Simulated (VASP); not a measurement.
# AlAs (F-43m) in VASP: a series of runs

AlAs is run at these levels: PBEsol; tasks: single point.

Everything below comes from runs of VASP 6.6.1. Logs are shortened: lines on timing, memory, paths and dates and some standing lists are left out, and cuts for length are marked.

## 1. The cell of the first run

Symmetry: F-43m, No. 216, cubic system. The conventional cell has a = 5.223 Å, b = 5.223 Å, c = 5.223 Å, α = 90.00°, β = 90.00°, γ = 90.00°. As (site symmetry -43m) has 4 Al at 2.26 Å within 3.0 Å. Within 3.0 Å of Al (site symmetry -43m) lie 4 As at 2.26 Å.

## 2. Single point, PBEsol

Contents of INCAR:

```
SYSTEM = AlAs
ALGO     = Normal         ! electronic algorithm
EDIFF    = 1E-6           ! SCF threshold, eV
ENCUT    = 500            ! plane-wave cutoff, eV
GGA      = PS             ! functional
GGA_COMPAT= .False.      
ISIF     = 2              ! what is computed and relaxed
ISMEAR   = -1             ! smearing method
LASPH    = .True.         ! aspherical terms in the spheres
LCHARG   = .False.        ! write CHGCAR
LREAL    = .False.        ! projectors in reciprocal space
LWAVE    = .False.        ! write WAVECAR
NBANDS   = 11             ! bands
NELM     = 120            ! most SCF steps
PREC     = Accurate       ! precision mode
SIGMA    = 0.05           ! smearing width, eV
```

Contents of KPOINTS:

```
k-points
0
Gamma
  8 8 8
  0 0 0
```

Contents of POSCAR:

```
AlAs
1.0
    0.0000000000      2.6113303055      2.6113303055
    2.6113303055      0.0000000000      2.6113303055
    2.6113303055      2.6113303055      0.0000000000
As Al
1 1
Direct
    0.7500000000      0.7500000000      0.7500000000
    0.0000000000      0.0000000000      0.0000000000
```

Potentials or basis: VASP PAW PBE potentials, release 64 (As, Al).

Launch:

```bash
$ cat potpaw_PBE.64/As/POTCAR potpaw_PBE.64/Al/POTCAR > POTCAR
$ mpirun -np 1 vasp_std > vasp.out
```

OUTCAR:

```text
SYSTEM = AlAs
   EDIFF = 1E-6
   ENCUT = 500
   GGA = PS
   ISIF = 2
   ISMEAR = -1
   LASPH = .True.
   LREAL = .False.
   NELM = 120
   PREC = Accurate

 ion  position               nearest neighbor table
   1  0.750  0.750  0.750-   2 2.26   2 2.26   2 2.26   2 2.26
   2  0.000  0.000  0.000-   1 2.26   1 2.26   1 2.26   1 2.26

  LATTYP: Found a face centered cubic cell.
 ALAT       =     5.2226606110

  Lattice vectors:

 A1 = (   0.0000000000,   2.6113303055,   2.6113303055)
 A2 = (   2.6113303055,   0.0000000000,   2.6113303055)
 A3 = (   2.6113303055,   2.6113303055,   0.0000000000)

Analysis of symmetry for initial positions (statically):
=====================================================================
 Subroutine PRICEL returns:
 Original cell was already a primitive cell.

 Routine SETGRP: Setting up the symmetry group for a
 face centered cubic supercell.

 Subroutine GETGRP returns: Found 24 space group operations
 (whereof 24 operations were pure point group operations)
 out of a pool of 48 trial point group operations.

The static configuration has the point symmetry T_d .

Analysis of symmetry for dynamics (positions and initial velocities):
=====================================================================
 Subroutine PRICEL returns:
 Original cell was already a primitive cell.

 Routine SETGRP: Setting up the symmetry group for a
 face centered cubic supercell.

 Subroutine GETGRP returns: Found 24 space group operations
 (whereof 24 operations were pure point group operations)
 out of a pool of 48 trial point group operations.

The dynamic configuration has the point symmetry T_d .

 Subroutine INISYM returns: Found 24 space group operations
 (whereof 24 operations are pure point group operations),
 and found     1 'primitive' translations

----------------------------------------------------------------------------------------

                                     Primitive cell

  volume of cell :      35.6136

  direct lattice vectors                    reciprocal lattice vectors
     0.000000000  2.611330306  2.611330306    -0.191473288  0.191473288  0.191473288
     2.611330306  0.000000000  2.611330306     0.191473288 -0.191473288  0.191473288
     2.611330306  2.611330306  0.000000000     0.191473288  0.191473288 -0.191473288

  length of vectors
     3.692978734  3.692978734  3.692978734     0.331641463  0.331641463  0.331641463

  position of ions in fractional coordinates (direct lattice)
     0.750000000  0.750000000  0.750000000
     0.000000000  0.000000000  0.000000000

  ion indices of the primitive-cell ions
   primitive index   ion index
                 1           1
                 2           2

----------------------------------------------------------------------------------------

 KPOINTS: k-points

Automatic generation of k-mesh.
 Grid dimensions read from file:
 generate k-points for:    8    8    8

 Generating k-lattice:

  Cartesian coordinates                     Fractional coordinates (reciprocal lattice)
    -0.023934161  0.023934161  0.023934161     0.125000000  0.000000000  0.000000000
     0.023934161 -0.023934161  0.023934161     0.000000000  0.125000000  0.000000000
     0.023934161  0.023934161 -0.023934161     0.000000000  0.000000000  0.125000000

  Length of vectors
     0.041455183  0.041455183  0.041455183

  Shift w.r.t. Gamma in fractional coordinates (k-lattice)
     0.000000000  0.000000000  0.000000000

 Subroutine IBZKPT returns following result:
 ===========================================

 Found     29 irreducible k-points:

 Following reciprocal coordinates:
            Coordinates               Weight
  0.000000  0.000000  0.000000      1.000000
  0.125000  0.000000  0.000000      8.000000
  0.250000  0.000000  0.000000      8.000000
  0.375000  0.000000  0.000000      8.000000
  0.500000  0.000000  0.000000      4.000000
  0.125000  0.125000  0.000000      6.000000
[... 16 lines left out ...]
  0.500000  0.250000  0.125000     48.000000
 -0.375000  0.250000  0.125000     24.000000
 [... further k-points ...]
   k-points           NKPTS =     29   k-points in BZ     NKDIM =     29   number of bands    NBANDS=     11
   number of dos      NEDOS =    301   number of ions     NIONS =      2
   total plane-waves  NPLWV =  21952
   dimension x,y,z NGX =    28 NGY =   28 NGZ =   28
   dimension x,y,z NGXF=    56 NGYF=   56 NGZF=   56
   ions per type =               1   1
   NGX,Y,Z   is equivalent  to a cutoff of  12.60, 12.60, 12.60 a.u.
   NGXF,Y,Z  is equivalent  to a cutoff of  25.21, 25.21, 25.21 a.u.
 SYSTEM =  AlAs
   PREC   = accura    normal or accurate (medium, high low for compatibility)
   ISTART =      0    job   : 0-new  1-cont  2-samecut
   ICHARG =      2    charge: 1-file 2-atom 10-const
   ISPIN  =      1    spin polarized calculation?
   LNONCOLLINEAR =      F non collinear calculations
   LSORBIT =      F    spin-orbit coupling
   LASPH  =      T    aspherical Exc in radial PAW
   ENCUT  =  500.0 eV  36.75 Ry    6.06 a.u.   6.73  6.73  6.73*2*pi/ulx,y,z
   NELM   =    120;   NELMIN=  2; NELMDL= -5     # of ELM steps
   EDIFF  = 0.1E-05   stopping-criterion for ELM
   LREAL  =      F    real-space projection
   EDIFFG = 0.1E-04   stopping-criterion for IOM
   NSW    =      0    number of steps for IOM
   IBRION =     -1    ionic relax: 0-MD 1-quasi-New 2-CG
   NFREE  =      0    steps in history (QN), initial steepest desc. (CG)
   ISIF   =      2    stress and relaxation
   ISYM   =      2    0-nonsym 1-usesym 2-fastsym
   POTIM  = 0.5000    time-step for ionic-motion
   TEBEG  =    0.0;   TEEND  =   0.0 temperature during run
   PSTRESS=    0.0 pullay stress
   NELECT =       8.0000    total number of electrons
   NUPDOWN=      -1.0000    fix difference up-down
   EMIN   =  10.00;   EMAX   =-10.00  energy-range for DOS
   EFERMI =   0.00;   METHOD = LEGACY
   ISMEAR =    -1;   SIGMA  =   0.05  broadening in eV -4-tet -1-fermi 0-gaus
   EFERMI_NEDOS =   21; number of points for ismear=-14 and -15
   IALGO  =     38    algorithm
   IMIX   =      4    mixing-type and parameters
     AMIX     =   0.40;   BMIX     =  1.00
     AMIX_MAG =   1.60;   BMIX_MAG =  1.00
  volume/ion in A,a.u.               =      17.81       120.17
  Fermi-wavevector in a.u.,A,eV,Ry     =   0.995176  1.880609 13.474861  0.990374
  Thomas-Fermi vector in A             =   2.127178
   LORBIT       =      0    0 simple, 1 ext, 2 COOP (PROOUT), +10 PAW based schemes
   GGA     = PS    functional components
   LHFCALC =     F    Hartree Fock is set to
   AEXX    =    0.0000 exact exchange contribution
   IVDW    =     0    specifies the selected vdW correction
   LEPSILON=     F    determine dielectric tensor
   LRPA    =     F    only Hartree local field effects (RPA)
 non-spin polarized calculation
  energy-cutoff  :      500.00
  volume of cell :       35.61
 maximum number of plane-waves:       934
   NGX = 13   NGY = 13   NGZ = 13

 number of electron       8.0000001 magnetization

 Free energy of the ion-electron system (eV)
  ---------------------------------------------------
  ext. energy  EPLUGINS =         0.00000000
  ---------------------------------------------------
  free energy    TOTEN  =        -9.26801227 eV

  energy without entropy =       -9.26800810  energy(sigma->0) =       -9.26801018

 E-fermi :   6.5151     XC(G=0): -10.1590

 val. band max:        6.1110420536   @ k =   0.0000   0.0000   0.0000
 cond. band min:       6.9086886711   @ k =   0.5000   0.5000   0.0000
 fundamental gap:      0.7976466175
 Fermi energy:         6.5151440192

 k-point     1 :       0.0000    0.0000    0.0000
  band No.  band energies     occupation
      1      -7.3395      2.00000
      2       6.1110      1.99938
      3       6.1110      1.99938
      4       6.1110      1.99938
      5      10.0994      0.00000
      6      10.7983      0.00000
      7      10.7983      0.00000
      8      10.7983      0.00000
      9      15.5765      0.00000
     10      15.5765      0.00000
     11      16.2942      0.00000

 k-point     2 :       0.1250    0.0000    0.0000
  band No.  band energies     occupation
      1      -7.1347      2.00000
      2       4.5695      2.00000
      3       5.9085      1.99999
      4       5.9085      1.99999
      5      10.2148      0.00000
      6      11.1498      0.00000
      7      11.1498      0.00000
      8      11.8915      0.00000
      9      14.7902      0.00000
     10      14.7902      0.00000
     11      16.7819      0.00000

 k-point     3 :       0.2500    0.0000    0.0000
  band No.  band energies     occupation
      1      -6.5526      2.00000
      2       2.1700      2.00000
      3       5.5205      2.00000
      4       5.5205      2.00000
      5       9.6848      0.00000
      6      11.4214      0.00000
      7      11.4214      0.00000
      8      14.0184      0.00000
      9      14.7615      0.00000
     10      14.7615      0.00000
     11      16.2387      0.00000

 k-point     4 :       0.3750    0.0000    0.0000
  band No.  band energies     occupation
      1      -5.7500      2.00000
      2       0.1556      2.00000
      3       5.2193      2.00000
      4       5.2193      2.00000
      5       9.2904      0.00000
      6      11.0610      0.00000
      7      11.0610      0.00000
      8      14.2681      0.00000
      9      16.4830      0.00000
     10      16.4830      0.00000
     11      17.7460      0.00000
[... 239 lines left out ...]
 k-point    22 :       0.3750    0.2500    0.1250
  band No.  band energies     occupation
      1      -6.0566      2.00000
      2       1.8808      2.00000
      3       3.5695      2.00000
      4       4.8877      2.00000
      5       9.8673      0.00000
      6      11.1325      0.00000
      7      11.8442      0.00000
      8      13.5606      0.00000
      9      15.2998      0.00000
     10      17.8613      0.00000
     11      19.4260      0.00000

 k-point    23 :       0.5000    0.2500    0.1250
  band No.  band energies     occupation
      1      -5.3148      2.00000
      2       0.4878      2.00000
      3       2.8949      2.00000
      4       4.3551      2.00000
      5       9.9524      0.00000
      6      11.0776      0.00000
      7      12.5729      0.00000
      8      13.8305      0.00000
      9      16.7011      0.00000
     10      17.8856      0.00000
     11      19.5485      0.00000

 k-point    24 :      -0.3750    0.2500    0.1250
  band No.  band energies     occupation
      1      -4.8926      2.00000
      2      -0.2351      2.00000
      3       2.7558      2.00000
      4       4.0957      2.00000
      5       9.9474      0.00000
      6      10.7539      0.00000
      7      13.6766      0.00000
      8      14.7445      0.00000
      9      15.5117      0.00000
     10      18.0099      0.00000
     11      20.0308      0.00000

 [... further k-points ...]
[... 5 lines left out ...]
  --------------------------------------------------------------------------------------
  -------------------------------------------------------------------------------------
  Total        6.8729875      6.8729875      6.8729875      0.0000000      0.0000000      0.0000000
  in kB      309.2008759    309.2008759    309.2008759      0.0000000      0.0000000      0.0000000
  external PRESSURE =     309.2008759 kB  Pullay stress =       0.0000000 kB

 VOLUME and BASIS-vectors are now :
 -----------------------------------------------------------------------------
  energy-cutoff  :      500.00
  volume of cell :       35.61
      direct lattice vectors                 reciprocal lattice vectors
     0.000000000  2.611330306  2.611330306    -0.191473288  0.191473288  0.191473288
     2.611330306  0.000000000  2.611330306     0.191473288 -0.191473288  0.191473288
     2.611330306  2.611330306  0.000000000     0.191473288  0.191473288 -0.191473288

 POSITION                                       TOTAL-FORCE (eV/Angst)
 -----------------------------------------------------------------------------------
      3.91700      3.91700      3.91700         0.000000      0.000000      0.000000
      0.00000      0.00000      0.00000        -0.000000     -0.000000     -0.000000
 -----------------------------------------------------------------------------------
    total drift:                               -0.000000     -0.000000     -0.000000

  FREE ENERGIE OF THE ION-ELECTRON SYSTEM (eV)
  ---------------------------------------------------
  free  energy   TOTEN  =        -9.2680122661 eV

  energy  without entropy=       -9.2680080973  energy(sigma->0) =       -9.26801018
```

Wall time 9.2 s (1 thread of Intel Xeon Platinum 8488C (Sapphire Rapids), shared host); peak memory 0.15 GiB.

What came out:

* Free energy: -9.2680 eV
* Pressure: 30.9 GPa
* Band gap on the k mesh: 0.80 eV (least direct gap 3.58 eV)

Levels at points of the mesh, in eV from the valence-band top:
| k point | band 1 | band 2 | band 3 | band 4 | band 5 | band 6 | band 7 | band 8 |
| --- | --- | --- | --- | --- | --- | --- | --- | --- |
| (0.00, 0.00, 0.00) | -13.45 | 0.00 | 0.00 | 0.00 | 3.99 | 4.69 | 4.69 | 4.69 |
| (0.50, 0.00, 0.00) | -11.39 | -6.85 | -1.00 | -1.00 | 3.04 | 4.75 | 4.75 | 7.94 |
| (0.50, 0.50, 0.00) | -10.57 | -6.42 | -2.78 | -2.78 | 0.80 | 2.16 | 12.11 | 12.11 |

Caveat: the cell stands under pressure; the PAW data sets were made with another functional, which shifts forces and pressure a little.

## 3. Single point, PBEsol

This run uses another cell than the first one, of 18.93 Å³/atom.

Contents of INCAR:

```
SYSTEM = AlAs
PREC = Accurate
ENCUT = 500
EDIFF = 1E-6
ISMEAR = -1
SIGMA = 0.05
LREAL = .FALSE.
LASPH = .TRUE.
NELM = 120
ALGO = Normal
ISIF = 2
LWAVE = .FALSE.
LCHARG = .TRUE.
GGA = PS
LELF = .TRUE.
LVHAR = .TRUE.
NBANDS = 11
GGA_COMPAT = .FALSE.
```

Contents of KPOINTS:

```
regular mesh
0
G
  8 8 8
  0 0 0
```

Contents of POSCAR:

```
AlAs
1.0
    0.0000000000      2.6652763317      2.6652763317
    2.6652763317      0.0000000000      2.6652763317
    2.6652763317      2.6652763317      0.0000000000
As Al
1 1
Direct
    0.7500000000      0.7500000000      0.7500000000
    0.0000000000      0.0000000000      0.0000000000
```

Potentials or basis: VASP PAW PBE potentials, release 64 (As, Al).

Launch:

```bash
$ cat potpaw_PBE.64/As/POTCAR potpaw_PBE.64/Al/POTCAR > POTCAR
$ mpirun -np 1 vasp_std > vasp.out
```

Wall time 8.5 s (1 thread of Intel Xeon Platinum 8488C (Sapphire Rapids), shared host); peak memory 0.16 GiB.

The run converged. Its results:

```yaml
Free_energy: -9.6276 eV
Pressure: 20.7 GPa
Band_gap_on_the_k_mesh: 0.95 eV (least direct gap 3.46 eV)
```

Levels at points of the mesh, in eV from the valence-band top:
| k point | band 1 | band 2 | band 3 | band 4 | band 5 | band 6 | band 7 | band 8 |
| --- | --- | --- | --- | --- | --- | --- | --- | --- |
| (0.00, 0.00, 0.00) | -13.01 | 0.00 | 0.00 | 0.00 | 3.46 | 4.58 | 4.58 | 4.58 |
| (0.50, 0.00, 0.00) | -11.13 | -6.50 | -0.96 | -0.96 | 2.79 | 4.73 | 4.73 | 7.87 |
| (0.50, 0.50, 0.00) | -10.38 | -6.14 | -2.62 | -2.62 | 0.95 | 2.18 | 11.66 | 11.66 |

Caveat: the cell stands under pressure; the PAW data sets were made with another functional, which shifts forces and pressure a little.

(Continued in part 2 of 2.)
